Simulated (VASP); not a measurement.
Sc, 2 atoms in the cell. It takes space group Fd-3m (No. 227, cubic). Conventional cell: a = 5.511 Å, b = 5.511 Å, c = 5.511 Å, α = 90.00°, β = 90.00°, γ = 90.00°. Sc (site symmetry -43m) has 4 Sc at 2.39 Å within 3.2 Å. This isn't the form of Sc at room conditions, which is hcp.

```yaml
Program: VASP 6.6.1
Task: single point
Functional: PBE
Potentials_or_basis: VASP PAW PBE potentials, release 64 (Sc_sv)
Cutoff: 520 eV
k_mesh: 12 × 12 × 12
Occupations: fermi-dirac, width 0.08 eV
Spin: no spin polarisation
Dipole_correction: no
Further_INCAR_settings: ALGO = Normal; EDIFF = 1e-06; NBANDS = 18
```

Potentials or basis: VASP PAW PBE potentials, release 64 (Sc_sv).

Launch:

```bash
$ cat potpaw_PBE.64/Sc_sv/POTCAR > POTCAR
$ mpirun -np 1 vasp_std > vasp.out
```

Hardware: 1 thread of Oxide Virtual Turin-like Processor, with other jobs on the host.

**Question.** How long does it take, and how much memory?

**Answer.** It took 89 s on 1 thread of Oxide Virtual Turin-like Processor, with other jobs on the host, peak memory 0.16 GiB. Counts: scf iterations 12, k points 72.
